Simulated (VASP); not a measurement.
# Ag2O (Pn-3m) in VASP: a series of runs, part 2 of 3

VASP 6.6.1.

**3. Single point, r2SCAN (19.01 Å³/atom)**

This run uses another cell than the first one, of 19.01 Å³/atom.

POSCAR reads:

```
Ag2O
1.0
    4.8493961741      0.0000000000      0.0000000000
    0.0000000000      4.8493961741      0.0000000000
    0.0000000000      0.0000000000      4.8493961741
Ag O
4 2
Direct
    0.2500000000      0.2500000000      0.2500000000
    0.2500000000      0.7500000000      0.7500000000
    0.7500000000      0.7500000000      0.2500000000
    0.7500000000      0.2500000000      0.7500000000
    0.0000000000      0.0000000000      0.0000000000
    0.5000000000      0.5000000000      0.5000000000
```

INCAR.step1 reads:

```
ALGO = Normal ; EDIFF = 1E-5
ENCUT = 660 ; GGA = PE
GGA_COMPAT = False ; ISMEAR = -1
LASPH = True ; LCHARG = False
LREAL = False ; LWAVE = True
NBANDS = 37 ; NELM = 120
PREC = Accurate ; SIGMA = 0.02
```

INCAR.step2 reads:

```
ALGO = Normal ; EDIFF = 1E-6
ENCUT = 660 ; GGA_COMPAT = False
ISIF = 2 ; ISMEAR = -1
ISTART = 1 ; LASPH = True
LCHARG = False ; LMIXTAU = True
LREAL = False ; LWAVE = False
METAGGA = R2SCAN ; NBANDS = 37
NELM = 120 ; PREC = Accurate
SIGMA = 0.02
```

KPOINTS reads:

```
k-points
0
Gamma
  4 4 4
```

Potentials or basis: VASP PAW PBE potentials, release 64 (Ag, O).

Run with:

```bash
> cat potpaw_PBE.64/Ag/POTCAR potpaw_PBE.64/O/POTCAR > POTCAR
> cp INCAR.step1 INCAR
> mpirun -np 1 vasp_std > vasp.out
> cp INCAR.step2 INCAR
> mpirun -np 1 vasp_std > vasp.out
```

OUTCAR:

```text
EDIFF = 1E-6
   ENCUT = 660
   ISIF = 2
   ISMEAR = -1
   ISTART = 1
   LASPH = True
   LREAL = False
   METAGGA = R2SCAN
   NELM = 120
   PREC = Accurate

 ion  position               nearest neighbor table
   1  0.250  0.250  0.250-   5 2.10   6 2.10   4 3.43   2 3.43   3 3.43   2 3.43   4 3.43   2 3.43
                             3 3.43   2 3.43   3 3.43   4 3.43   4 3.43   3 3.43
   2  0.250  0.750  0.750-   5 2.10   6 2.10   4 3.43   1 3.43   3 3.43   1 3.43   3 3.43   1 3.43
                             4 3.43   1 3.43   3 3.43   4 3.43   3 3.43   4 3.43
   3  0.750  0.750  0.250-   5 2.10   6 2.10   4 3.43   1 3.43   2 3.43   2 3.43   4 3.43   1 3.43
                             4 3.43   4 3.43   1 3.43   2 3.43   2 3.43   1 3.43
   4  0.750  0.250  0.750-   5 2.10   6 2.10   3 3.43   1 3.43   2 3.43   1 3.43   3 3.43   2 3.43
                             3 3.43   3 3.43   1 3.43   2 3.43   1 3.43   2 3.43
   5  0.000  0.000  0.000-   1 2.10   2 2.10   3 2.10   4 2.10
   6  0.500  0.500  0.500-   1 2.10   2 2.10   3 2.10   4 2.10

  LATTYP: Found a simple cubic cell.
 ALAT       =     4.8493961741

  Lattice vectors:

 A1 = (   4.8493961741,   0.0000000000,   0.0000000000)
 A2 = (   0.0000000000,   4.8493961741,   0.0000000000)
 A3 = (   0.0000000000,   0.0000000000,   4.8493961741)

Analysis of symmetry for initial positions (statically):
=====================================================================
 Subroutine PRICEL returns:
 Original cell was already a primitive cell.

 Routine SETGRP: Setting up the symmetry group for a
 simple cubic supercell.

 Subroutine GETGRP returns: Found 48 space group operations
 (whereof 24 operations were pure point group operations)
 out of a pool of 48 trial point group operations.

The static configuration has the point symmetry T_d .
 The point group associated with its full space group is O_h .

Analysis of symmetry for dynamics (positions and initial velocities):
=====================================================================
 Subroutine PRICEL returns:
 Original cell was already a primitive cell.

 Routine SETGRP: Setting up the symmetry group for a
 simple cubic supercell.

 Subroutine GETGRP returns: Found 48 space group operations
 (whereof 24 operations were pure point group operations)
 out of a pool of 48 trial point group operations.

The dynamic configuration has the point symmetry T_d .
 The point group associated with its full space group is O_h .

 Subroutine INISYM returns: Found 48 space group operations
 (whereof 24 operations are pure point group operations),
 and found     1 'primitive' translations

----------------------------------------------------------------------------------------

                                     Primitive cell

  volume of cell :     114.0415

  direct lattice vectors                    reciprocal lattice vectors
     4.849396174  0.000000000  0.000000000     0.206211240  0.000000000  0.000000000
     0.000000000  4.849396174  0.000000000     0.000000000  0.206211240  0.000000000
     0.000000000  0.000000000  4.849396174     0.000000000  0.000000000  0.206211240

  length of vectors
     4.849396174  4.849396174  4.849396174     0.206211240  0.206211240  0.206211240

  position of ions in fractional coordinates (direct lattice)
[... 46 lines left out ...]
  0.500000  0.000000  0.000000      3.000000
  0.250000  0.250000  0.000000     12.000000
  0.500000  0.250000  0.000000     12.000000
  0.500000  0.500000  0.000000      3.000000
  0.250000  0.250000  0.250000      8.000000
  0.500000  0.250000  0.250000     12.000000
  0.500000  0.500000  0.250000      6.000000
  0.500000  0.500000  0.500000      1.000000
   k-points           NKPTS =     10   k-points in BZ     NKDIM =     10   number of bands    NBANDS=     37
   number of dos      NEDOS =    301   number of ions     NIONS =      6
   total plane-waves  NPLWV =  74088
   dimension x,y,z NGX =    42 NGY =   42 NGZ =   42
   dimension x,y,z NGXF=    84 NGYF=   84 NGZF=   84
   ions per type =               4   2
   NGX,Y,Z   is equivalent  to a cutoff of  14.40, 14.40, 14.40 a.u.
   NGXF,Y,Z  is equivalent  to a cutoff of  28.80, 28.80, 28.80 a.u.
 SYSTEM =  unknown system
   PREC   = accura    normal or accurate (medium, high low for compatibility)
   ISTART =      1    job   : 0-new  1-cont  2-samecut
   ICHARG =      0    charge: 1-file 2-atom 10-const
   ISPIN  =      1    spin polarized calculation?
   LNONCOLLINEAR =      F non collinear calculations
   LSORBIT =      F    spin-orbit coupling
   LASPH  =      T    aspherical Exc in radial PAW
   ENCUT  =  660.0 eV  48.51 Ry    6.96 a.u.  10.16 10.16 10.16*2*pi/ulx,y,z
   NELM   =    120;   NELMIN=  2; NELMDL=  0     # of ELM steps
   EDIFF  = 0.1E-05   stopping-criterion for ELM
   LREAL  =      F    real-space projection
   EDIFFG = 0.1E-04   stopping-criterion for IOM
   NSW    =      0    number of steps for IOM
   IBRION =     -1    ionic relax: 0-MD 1-quasi-New 2-CG
   NFREE  =      0    steps in history (QN), initial steepest desc. (CG)
   ISIF   =      2    stress and relaxation
   ISYM   =      2    0-nonsym 1-usesym 2-fastsym
   POTIM  = 0.5000    time-step for ionic-motion
   TEBEG  =    0.0;   TEEND  =   0.0 temperature during run
   PSTRESS=    0.0 pullay stress
   NELECT =      56.0000    total number of electrons
   NUPDOWN=      -1.0000    fix difference up-down
   EMIN   =  10.00;   EMAX   =-10.00  energy-range for DOS
   EFERMI =   0.00;   METHOD = LEGACY
   ISMEAR =    -1;   SIGMA  =   0.02  broadening in eV -4-tet -1-fermi 0-gaus
   EFERMI_NEDOS =   21; number of points for ismear=-14 and -15
   IALGO  =     38    algorithm
   IMIX   =      4    mixing-type and parameters
     AMIX     =   0.40;   BMIX     =  1.00
     AMIX_MAG =   1.60;   BMIX_MAG =  1.00
  volume/ion in A,a.u.               =      19.01       128.27
  Fermi-wavevector in a.u.,A,eV,Ry     =   1.291566  2.440705 22.696450  1.668142
  Thomas-Fermi vector in A             =   2.423328
   LORBIT       =      0    0 simple, 1 ext, 2 COOP (PROOUT), +10 PAW based schemes
   METAGGA = R2SCAN    functional components
   LHFCALC =     F    Hartree Fock is set to
   AEXX    =    0.0000 exact exchange contribution
   IVDW    =     0    specifies the selected vdW correction
   LEPSILON=     F    determine dielectric tensor
   LRPA    =     F    only Hartree local field effects (RPA)
 non-spin polarized calculation
  energy-cutoff  :      660.00
  volume of cell :      114.04
 maximum number of plane-waves:      4428
 NGX is ok and might be reduce to    42

 number of electron      55.9999994 magnetization

 Free energy of the ion-electron system (eV)
  ---------------------------------------------------
  ext. energy  EPLUGINS =         0.00000000
  ---------------------------------------------------
  free energy    TOTEN  =       -98.26951985 eV

  energy without entropy =      -98.26932840  energy(sigma->0) =      -98.26942413

 E-fermi :   3.5897     XC(G=0): -10.6212

 val. band max:        3.4980257125   @ k =   0.0000   0.0000   0.0000
 cond. band min:       3.6589298544   @ k =   0.0000   0.0000   0.0000
 fundamental gap:      0.1609041419
 Fermi energy:         3.5896829762

 k-point     1 :       0.0000    0.0000    0.0000
  band No.  band energies     occupation
      1     -15.7372      2.00000
      2     -15.2074      2.00000
      3      -2.7667      2.00000
      4      -2.7667      2.00000
      5      -2.7667      2.00000
      6      -0.6350      2.00000
[... 389 lines left out ...]
     36       9.7753      0.00000
     37      16.6719      0.00000

------------------------ aborting loop because EDIFF is reached ----------------------------------------

  FORCE on cell =-STRESS in cart. coord.  units (eV):
  Direction    XX          YY          ZZ          XY          YZ          ZX
  --------------------------------------------------------------------------------------
  -------------------------------------------------------------------------------------
  Total       -3.0365026     -3.0365026     -3.0365026     -0.0000000      0.0000000     -0.0000000
  in kB      -42.6600385    -42.6600385    -42.6600385     -0.0000000      0.0000000     -0.0000000
  external PRESSURE =     -42.6600385 kB  Pullay stress =       0.0000000 kB

 VOLUME and BASIS-vectors are now :
 -----------------------------------------------------------------------------
  energy-cutoff  :      660.00
  volume of cell :      114.04
      direct lattice vectors                 reciprocal lattice vectors
     4.849396174  0.000000000  0.000000000     0.206211240  0.000000000  0.000000000
     0.000000000  4.849396174  0.000000000     0.000000000  0.206211240  0.000000000
     0.000000000  0.000000000  4.849396174     0.000000000  0.000000000  0.206211240

 POSITION                                       TOTAL-FORCE (eV/Angst)
 -----------------------------------------------------------------------------------
      1.21235      1.21235      1.21235        -0.000000      0.000000      0.000000
      1.21235      3.63705      3.63705         0.000000      0.000000     -0.000000
      3.63705      3.63705      1.21235         0.000000     -0.000000     -0.000000
      3.63705      1.21235      3.63705        -0.000000     -0.000000      0.000000
      0.00000      0.00000      0.00000        -0.000000     -0.000000     -0.000000
      2.42470      2.42470      2.42470         0.000000     -0.000000      0.000000
 -----------------------------------------------------------------------------------
    total drift:                                0.000000      0.000000     -0.000000

  FREE ENERGIE OF THE ION-ELECTRON SYSTEM (eV)
  ---------------------------------------------------
  free  energy   TOTEN  =       -98.2695198540 eV

  energy  without entropy=      -98.2693283988  energy(sigma->0) =      -98.26942413
```

Run time: 2.6 min. Hardware: 1 thread of Intel Xeon 6975P-C (Granite Rapids), shared host; peak memory 0.29 GiB.

What came out:

```
Free energy            : -98.2695 eV
Pressure               : -4.3 GPa
Band gap on the k mesh : 0.16 eV
```

Caveat: the cell stands under tension; semilocal functionals underestimate gaps, and a narrow one can read as zero; the PAW data sets were made with another functional, which shifts forces and pressure a little.

(Continued in part 3 of 3.)

The gap in the log of VASP goes by the Fermi energy; the results here count the filled bands.